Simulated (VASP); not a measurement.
# H22SO10 in VASP: notebook

H22SO10 is run at these levels: LDA; tasks: single point.

All numbers are computed with VASP 6.6.1; they aren't measurements. Logs are shortened: lines on timing, memory, paths and dates and some standing lists are left out, and cuts for length are marked.

## 1. The cell of the first run

The cell holds an amorphous packing of atoms, 33 atoms: a = 7.114 Å, b = 7.114 Å, c = 7.114 Å, α = 90.00°, β = 90.00°, γ = 90.00°.

## 2. Single point, LDA

File INCAR:

```
PREC = Accurate ; ENCUT = 520
EDIFF = 1E-6 ; ISMEAR = -1
SIGMA = 0.05 ; LREAL = Auto
LASPH = T ; NELM = 120
ALGO = Normal ; ISIF = 2
LWAVE = F ; LCHARG = F
GGA = CA ; NBANDS = 66
GGA_COMPAT = F
```

File KPOINTS:

```
regular mesh
0
Gamma
  1 1 1
```

File POSCAR:

```
H22SO10
1.0
    7.1137870000      0.0000000000      0.0000000000
    0.0000000000      7.1137870000      0.0000000000
    0.0000000000      0.0000000000      7.1137870000
O H S
10 22 1
Direct
    0.6621086631      0.4341147690      0.4057051469
   -0.1100398424      0.1469540766      0.3442751378
    0.3204622236      0.5290431102      0.2151596611
    0.2514272637      0.3635194588      0.7518780082
    1.0107415361      0.5617401814      1.0576926186
   -0.0023053825      0.7518780082      0.5664493469
    0.5420600870     -0.0102617635      0.5414556269
    0.3849426473      0.6438342897      0.5136926366
    0.1862861511      0.0439568967      0.5800145548
    0.8168363770      0.7828600997      0.2073016805
    0.7553220247      0.5256553225      0.4644502288
    0.7404494962      0.3333667426      0.3535388394
   -0.0494673231      0.2206560303      0.2468164987
   -0.1275410692      0.0271866448      0.2650065289
    0.4385568474      0.4750634226      0.1675900614
    0.3513880863      0.6060344511      0.3256774486
    0.2106191822      0.2383259437      0.6944261896
    0.2947094143      0.4750493654      0.6693200120
    1.1623907210      0.5704978235      1.1170843322
    1.0229291375      0.5627241861      0.9160521674
   -0.0852710378      0.7203757998      0.4576324818
    0.1051901048      0.6652293638      0.5658167724
    0.6155792969      0.0797606113      0.4883896580
    0.4029639909      0.0180213436      0.5600954878
    0.4637333111      0.7612119958      0.5492152070
    0.4809815082      0.5404435078      0.4814594533
    0.1166045596      0.1037703266      0.4792524713
    0.0937194212     -0.0512525888      0.6274154680
    0.6825056752      0.7669192232      0.1797636055
    0.9104995694      0.6994867853      0.1285110167
    0.5940436507      0.0691333603      0.8207302243
    0.4308816106      0.2554335686      0.8962736725
    0.5561735261      0.1422167968      0.9879688554
```

Potentials or basis: VASP PAW LDA potentials, release 64 (O, H, S).

Command:

```
> cat potpaw_LDA.64/O/POTCAR potpaw_LDA.64/H/POTCAR potpaw_LDA.64/S/POTCAR > POTCAR
> mpirun -np 1 vasp_gam > vasp.out
```

OUTCAR:

```text
PREC = Accurate
   ENCUT = 520
   EDIFF = 1E-6
   ISMEAR = -1
   LREAL = Auto
   LASPH = T
   NELM = 120
   ISIF = 2
   GGA = CA

 ion  position               nearest neighbor table
   1  0.662  0.434  0.406-  12 0.98  11 1.02
   2  0.890  0.147  0.344-  13 0.97  14 1.03
   3  0.320  0.529  0.215-  16 0.98  15 0.98  19 1.36
   4  0.251  0.364  0.752-  17 1.02  18 1.03
   5  0.011  0.562  0.058-  20 1.01  19 1.16  30 1.31
   6  0.998  0.752  0.566-  22 0.98  21 1.00
   7  0.542  0.990  0.541-  23 0.91  24 1.02
   8  0.385  0.644  0.514-  26 1.03  25 1.04  16 1.38
   9  0.186  0.044  0.580-  27 0.97  28 1.00
  10  0.817  0.783  0.207-  29 0.98  30 1.05
  11  0.755  0.526  0.464-   1 1.02
  12  0.740  0.333  0.354-   1 0.98
  13  0.951  0.221  0.247-   2 0.97
  14  0.872  0.027  0.265-   2 1.03
  15  0.439  0.475  0.168-   3 0.98
  16  0.351  0.606  0.326-   3 0.98   8 1.38
  17  0.211  0.238  0.694-   4 1.02
  18  0.295  0.475  0.669-   4 1.03
  19  0.162  0.570  0.117-   5 1.16   3 1.36
  20  0.023  0.563  0.916-   5 1.01
  21  0.915  0.720  0.458-   6 1.00
  22  0.105  0.665  0.566-   6 0.98
  23  0.616  0.080  0.488-   7 0.91
  24  0.403  0.018  0.560-   7 1.02
  25  0.464  0.761  0.549-   8 1.04
  26  0.481  0.540  0.481-   8 1.03
  27  0.117  0.104  0.479-   9 0.97
  28  0.094  0.949  0.627-   9 1.00
  29  0.683  0.767  0.180-  10 0.98
  30  0.910  0.699  0.129-  10 1.05   5 1.31
  31  0.594  0.069  0.821-  33 1.33
  32  0.431  0.255  0.896-  33 1.37
  33  0.556  0.142  0.988-  31 1.33  32 1.37

  LATTYP: Found a simple cubic cell.
 ALAT       =     7.1137870000

  Lattice vectors:

 A1 = (   7.1137870000,   0.0000000000,   0.0000000000)
 A2 = (   0.0000000000,   7.1137870000,   0.0000000000)
 A3 = (   0.0000000000,   0.0000000000,   7.1137870000)

Analysis of symmetry for initial positions (statically):
=====================================================================
 Subroutine PRICEL returns:
 Original cell was already a primitive cell.

 Routine SETGRP: Setting up the symmetry group for a
 simple cubic supercell.

 Subroutine GETGRP returns: Found  1 space group operations
 (whereof  1 operations were pure point group operations)
 out of a pool of 48 trial point group operations.

The static configuration has the point symmetry C_1 .

Analysis of symmetry for dynamics (positions and initial velocities):
=====================================================================
 Subroutine PRICEL returns:
[... 151 lines left out ...]
   IBRION =     -1    ionic relax: 0-MD 1-quasi-New 2-CG
   NFREE  =      0    steps in history (QN), initial steepest desc. (CG)
   ISIF   =      2    stress and relaxation
   ISYM   =      2    0-nonsym 1-usesym 2-fastsym
   POTIM  = 0.5000    time-step for ionic-motion
   TEBEG  =    0.0;   TEEND  =   0.0 temperature during run
   PSTRESS=    0.0 pullay stress
   NELECT =      88.0000    total number of electrons
   NUPDOWN=      -1.0000    fix difference up-down
   EMIN   =  10.00;   EMAX   =-10.00  energy-range for DOS
   EFERMI =   0.00;   METHOD = LEGACY
   ISMEAR =    -1;   SIGMA  =   0.05  broadening in eV -4-tet -1-fermi 0-gaus
   EFERMI_NEDOS =   21; number of points for ismear=-14 and -15
   IALGO  =     38    algorithm
   IMIX   =      4    mixing-type and parameters
     AMIX     =   0.40;   BMIX     =  1.00
     AMIX_MAG =   1.60;   BMIX_MAG =  1.00
  volume/ion in A,a.u.               =      10.91        73.62
  Fermi-wavevector in a.u.,A,eV,Ry     =   1.023611  1.934344 14.255900  1.047779
  Thomas-Fermi vector in A             =   2.157354
   LORBIT       =      0    0 simple, 1 ext, 2 COOP (PROOUT), +10 PAW based schemes
   GGA     = CA    functional components
   LHFCALC =     F    Hartree Fock is set to
   AEXX    =    0.0000 exact exchange contribution
   IVDW    =     0    specifies the selected vdW correction
   LEPSILON=     F    determine dielectric tensor
   LRPA    =     F    only Hartree local field effects (RPA)
 non-spin polarized calculation
  energy-cutoff  :      520.00
  volume of cell :      360.00
 maximum number of plane-waves:      4886
 NGX is ok and might be reduce to    54
   NGX = 27   NGY = 27   NGZ = 27

 number of electron      88.0000004 magnetization

 Free energy of the ion-electron system (eV)
  ---------------------------------------------------
  ext. energy  EPLUGINS =         0.00000000
  ---------------------------------------------------
  free energy    TOTEN  =      -165.89413678 eV

  energy without entropy =     -165.89413678  energy(sigma->0) =     -165.89413678

 E-fermi :  -1.2042     XC(G=0):  -7.1073

 val. band max:       -2.4795363745   @ k =   0.0000   0.0000   0.0000
 cond. band min:       0.6543337582   @ k =   0.0000   0.0000   0.0000
 fundamental gap:      3.1338701326
 Fermi energy:        -1.2041807260

 k-point     1 :       0.0000    0.0000    0.0000
  band No.  band energies     occupation
      1     -23.2977      2.00000
      2     -22.8690      2.00000
      3     -22.6266      2.00000
      4     -22.2172      2.00000
      5     -22.0675      2.00000
      6     -21.8847      2.00000
[... 48 lines left out ...]
     55       5.3532      0.00000
     56       5.5999      0.00000
 [bands above 56 left out]

------------------------ aborting loop because EDIFF is reached ----------------------------------------

  FORCE on cell =-STRESS in cart. coord.  units (eV):
  Direction    XX          YY          ZZ          XY          YZ          ZX
  --------------------------------------------------------------------------------------
  -------------------------------------------------------------------------------------
  Total       -1.8963745     -0.6976318      2.7850452     -1.8269517      1.1493485     -1.5232506
  in kB       -8.4397992     -3.1048044     12.3948211     -8.1308336      5.1151659     -6.7792146
  external PRESSURE =       0.2834058 kB  Pullay stress =       0.0000000 kB

 VOLUME and BASIS-vectors are now :
 -----------------------------------------------------------------------------
  energy-cutoff  :      520.00
  volume of cell :      360.00
      direct lattice vectors                 reciprocal lattice vectors
     7.113787000  0.000000000  0.000000000     0.140572103  0.000000000  0.000000000
     0.000000000  7.113787000  0.000000000     0.000000000  0.140572103  0.000000000
     0.000000000  0.000000000  7.113787000     0.000000000  0.000000000  0.140572103

 POSITION                                       TOTAL-FORCE (eV/Angst)
 -----------------------------------------------------------------------------------
      4.71010      3.08820      2.88610         0.444262      1.962048      1.072047
      6.33099      1.04540      2.44910         0.226195     -0.856596     -0.808621
      2.27970      3.76350      1.53060        -0.226826     -1.052799     -2.259219
      1.78860      2.58600      5.34870         0.166936      1.196816     -0.011447
      0.07641      3.99610      0.41041         2.279049     -0.016777     -1.006360
      7.09739      5.34870      4.02960        -0.720620     -0.858185      0.301296
[... 25 lines left out ...]
      3.06520      1.81710      6.37590        -0.507309      0.415947     -0.106109
      3.95650      1.01170      7.02820         0.057015      0.224658      0.946941
 -----------------------------------------------------------------------------------
    total drift:                               -0.001034     -0.000831     -0.002602

  FREE ENERGIE OF THE ION-ELECTRON SYSTEM (eV)
  ---------------------------------------------------
  free  energy   TOTEN  =      -165.8941367822 eV

  energy  without entropy=     -165.8941367822  energy(sigma->0) =     -165.89413678
```

It took 20 s on 1 thread of AMD EPYC 9R45 (Zen 5), shared host; peak memory 0.25 GiB.

Results:

```
Free energy            : -165.8941 eV
Pressure               : 0.0 GPa
Largest force          : 5.338 eV/Å
Band gap on the k mesh : 3.13 eV
```

Forces in eV/Å, atoms in the order of the input:
```
O    0.444  1.962  1.072
O    0.226 -0.857 -0.809
O   -0.227 -1.053 -2.259
O    0.167  1.197 -0.011
O    2.279 -0.017 -1.006
O   -0.721 -0.858  0.301
O   -2.682 -3.973  2.350
O    1.288  0.576  1.558
O    0.561  0.503  1.149
O   -0.652  1.733  1.565
H   -0.975 -1.077 -0.690
H    0.243 -0.977 -0.117
H    0.462  0.921 -0.481
H   -0.550 -0.388  0.804
H   -0.287 -0.041 -0.184
H   -0.247  0.982  0.724
H    0.407  0.804 -0.352
H   -0.425 -1.730  0.505
H   -1.469 -0.780 -0.761
H    0.021 -0.264  1.333
H    0.317  0.796 -0.341
H    0.160  0.024 -0.223
H    2.153  2.981 -1.825
H    0.355  0.583 -0.419
H   -0.420 -0.483 -0.526
H    0.109  0.200  0.556
H   -0.732  0.216 -0.897
H    0.086 -0.391 -0.465
H    0.493 -0.029 -0.122
H   -0.311 -0.713 -0.495
H    0.376 -0.488 -0.775
H   -0.507  0.416 -0.106
S    0.057  0.225  0.947
```

Stress tensor (GPa, compression positive):
```
-0.84 -0.81 -0.68
-0.81 -0.31  0.51
-0.68  0.51  1.24
```

Caveat: the k points lie up to 0.88 Å⁻¹ apart.

## 3. Single point, LDA

File INCAR:

```
  ALGO = Normal
  EDIFF = 1E-6
  ENCUT = 520
  GGA = CA
  GGA_COMPAT = False
  ISIF = 2
  ISMEAR = -1
  LASPH = True
  LCHARG = False
  LREAL = Auto
  LWAVE = False
  NBANDS = 66
  NELM = 120
  PREC = Accurate
  SIGMA = 0.05
```

File KPOINTS:

```
k-points
0
Gamma
  1 1 1
```

File POSCAR:

```
H22SO10
1.0
    7.1137870000      0.0000000000      0.0000000000
    0.0000000000      7.1137870000      0.0000000000
    0.0000000000      0.0000000000      7.1137870000
O H S
10 22 1
Direct
    0.6984184373      0.4876446259      0.4879679417
   -0.0941833091      0.1872139270      0.2863875458
    0.3451326277      0.4321327023      0.1962105416
    0.1530970775      0.3973692212      0.7788678520
    1.0032631002      0.4534012615      1.0966029767
    0.0203829550      0.6816481854      0.5440702681
    0.4992277672      0.0224212505      0.5221410200
    0.3822717773      0.6070746847      0.5533901985
    0.1252919155      0.1206249217      0.5542898600
    0.8984806545      0.8023574504      0.1847117435
    0.8063215837      0.5629772159      0.5427488903
    0.7637844653      0.4196780140      0.3803037679
   -0.0671512937      0.2963400507      0.1908547445
   -0.1373670592      0.0715230861      0.2192362521
    0.4488467254      0.4442640748      0.1057664504
    0.3538059264      0.4973441010      0.3142911082
    0.1679977205      0.2854597699      0.6863714081
    0.2426555645      0.4851705568      0.7226390107
    1.1446224072      0.4680348175      1.1312961718
    1.0101230189      0.4163605123      0.9653226896
    0.0521522503      0.7072182510      0.4114686032
    0.0923980434      0.5755303047      0.5940155363
    0.5649030537      0.0991595616      0.4418602919
    0.3707589221      0.0873515049      0.5265830984
    0.3531452376      0.7392968049      0.5564687276
    0.5186267174      0.5828822257      0.5244323452
    0.0524333945      0.1639914155      0.4297148621
    0.0515759046      0.0113019971      0.6008051689
    0.7709536426      0.7821572392      0.2360486756
    0.9506891336      0.6912070884      0.1079453180
    0.6456757842      0.1329249807      0.8007689856
    0.4131132968      0.2447360316      0.9015310692
    0.5730000069      0.1668309720      0.9795064148
```

Potentials or basis: VASP PAW LDA potentials, release 64 (O, H, S).

Command:

```
> cat potpaw_LDA.64/O/POTCAR potpaw_LDA.64/H/POTCAR potpaw_LDA.64/S/POTCAR > POTCAR
> mpirun -np 1 vasp_gam > vasp.out
```

It took 20 s on 1 thread of AMD EPYC 9R45 (Zen 5), shared host; peak memory 0.25 GiB.

Results (log left out):

```yaml
Free_energy: -166.5670 eV
Pressure: -0.3 GPa
Largest_force: 3.871 eV/Å
Band_gap_on_the_k_mesh: 3.79 eV
```

Forces on the atoms (eV/Å):
```
O    1.515 -0.338 -0.856
O   -0.604 -0.139  0.043
O   -0.990 -0.789 -1.272
O    0.181 -0.781 -0.636
O    0.069  1.240  0.872
O   -0.838  0.611 -0.005
O   -2.904 -1.365  2.165
O   -0.970 -0.834 -0.080
O   -0.062 -0.135 -0.489
O    0.319  0.213 -0.141
H   -0.116  0.018 -0.284
H   -0.830  0.171  0.978
H    0.213 -0.285  0.180
H    0.641  0.234  0.240
H    0.211  0.178  0.453
H    0.823  1.002  1.416
H   -0.947 -0.150  0.473
H    1.205  0.739  0.076
H   -0.137 -0.620 -0.068
H    0.404 -0.130 -1.421
H   -0.309 -0.006  0.000
H    0.060 -0.194 -0.034
H    2.199  2.005 -2.295
H    0.514 -0.937  0.125
H    0.282  0.930 -0.100
H    0.496 -0.191  0.028
H   -0.124 -0.614  0.534
H    0.500  0.358 -0.200
H    0.618 -0.619 -0.438
H   -1.251  0.349  0.945
H   -0.370  0.113  0.626
H    0.242 -0.275  0.156
S   -0.040  0.240 -0.992
```

Stress tensor (GPa, compression positive):
```
-0.44  0.82  0.20
 0.82 -0.35 -0.69
 0.20 -0.69  0.00
```

Levels at points of the mesh, in eV from the valence-band top:
| k point | band 42 | band 43 | band 44 | band 45 | band 46 | band 47 |
| --- | --- | --- | --- | --- | --- | --- |
| (0.00, 0.00, 0.00) | -0.94 | -0.63 | 0.00 | 3.79 | 5.57 | 6.12 |

Caveat: the k points lie up to 0.88 Å⁻¹ apart.

## 4. Single point, LDA

File INCAR:

```
  PREC = Accurate
  ENCUT = 520
  EDIFF = 1E-6
  ISMEAR = -1
  SIGMA = 0.05
  LREAL = Auto
  LASPH = T
  NELM = 120
  ALGO = Normal
  ISIF = 2
  LWAVE = F
  LCHARG = F
  NBANDS = 66
  GGA_COMPAT = F
```

File KPOINTS:

```
Automatic mesh
0
Gamma
  1 1 1
```

File POSCAR:

```
H22SO10
1.0
    7.1137870000      0.0000000000      0.0000000000
    0.0000000000      7.1137870000      0.0000000000
    0.0000000000      0.0000000000      7.1137870000
O H S
10 22 1
Direct
    0.7831693583      0.4097395663      0.5428894624
   -0.1146506073      0.1947907633      0.2534374448
    0.3440783369      0.3447952546      0.3070375877
    0.1157330125      0.4394846233      0.6920926927
    1.0522243638      0.4548772686      1.0863130988
   -0.0593073703      0.8079662773      0.5571715881
    0.4257366716     -0.0682336989      0.4214492225
    0.4892049762      0.6158744984      0.6304518254
    0.1242938536      0.1307742276      0.5621900122
    0.8700148036      0.7988290906      0.1807757247
    0.9065073216      0.4566203627      0.5832477132
    0.8012891024      0.3135179617      0.4504492474
   -0.0965308632      0.2822406687      0.1432710875
   -0.1187131411      0.0615002951      0.2086792871
    0.4599800359      0.3154156851      0.2359362179
    0.3841132719      0.4343256271      0.4016144987
    0.1058507937      0.3013725320      0.6593815643
    0.2479832472      0.4710711749      0.6725672276
    1.1607881990      0.4373619846      1.1728633427
    1.0781599168      0.4287168002      0.9528398868
   -0.0937897072      0.7436826545      0.4365185519
   -0.0372516073      0.6858653485      0.6221721286
    0.5300692866     -0.0449690158      0.4964163251
    0.3190283881      0.0290140821      0.4354220895
    0.4675428151      0.7214019762      0.5449699295
    0.6131052279      0.5606015474      0.5846112626
    0.0949423985      0.1666341711      0.4280279969
    0.0574096469      0.0115690841      0.5732670939
    0.7694495210      0.8242164124      0.0863534430
    0.9372785550      0.6818731008      0.1275551264
    0.5121885151      0.3582761193      0.8627050543
    0.4211961927      0.1017179738      0.9519823970
    0.5749961308      0.2115610153      0.9573944230
```

Command:

```
> cat potpaw_LDA.64/O/POTCAR potpaw_LDA.64/H/POTCAR potpaw_LDA.64/S/POTCAR > POTCAR
> mpirun -np 1 vasp_gam > vasp.out
```

It took 20 s on 1 thread of AMD EPYC 9R45 (Zen 5), shared host; peak memory 0.26 GiB.

The run converged. Its results:

- Free energy: -166.5206 eV
- Pressure: 0.2 GPa
- Largest force: 3.517 eV/Å
- Band gap on the k mesh: 4.07 eV

Forces in eV/Å, atoms in the order of the input:
```
O   -1.083  1.588  1.128
O   -0.044 -0.867  0.068
O   -0.428 -0.059 -0.366
O   -0.431  1.094  1.162
O   -1.132  0.901 -0.023
O   -0.277 -1.863 -0.298
O   -2.903 -0.397 -1.945
O    0.414 -1.134 -0.152
O    0.603  0.096 -1.564
O   -0.189 -0.666 -1.257
H    0.532 -0.462  0.127
H    0.382 -1.187 -1.473
H    0.484 -0.081  0.694
H    0.057  0.322  0.259
H   -0.065 -0.226 -0.430
H    0.242  0.652  0.850
H    0.060 -0.584 -0.235
H    0.665  0.694 -0.101
H    0.588 -0.496 -0.206
H    0.625  0.301 -0.536
H   -0.166  1.389 -0.344
H    0.556  0.951  0.732
H    1.958  1.341  1.550
H    1.579 -0.885  0.681
H   -0.754  0.732 -0.357
H   -0.390 -0.406  0.348
H   -0.295  0.276  0.390
H   -0.743 -1.398  0.407
H    0.438 -0.292  0.727
H   -0.174  0.600  0.420
H   -0.618  0.592 -0.714
H   -0.331  0.175 -0.193
S    0.839 -0.701  0.652
```

Stress tensor (GPa, compression positive):
```
0.12 1.14 0.36
1.14 0.19 0.21
0.36 0.21 0.33
```

Levels at points of the mesh, in eV from the valence-band top:
```csv
k point,band 41,band 42,band 43,band 44,band 45,band 46,band 47,band 48
"(0.00, 0.00, 0.00)",-0.61,-0.58,-0.42,0.00,4.07,5.73,6.36,7.08
```

Caveat: the k points lie up to 0.88 Å⁻¹ apart.
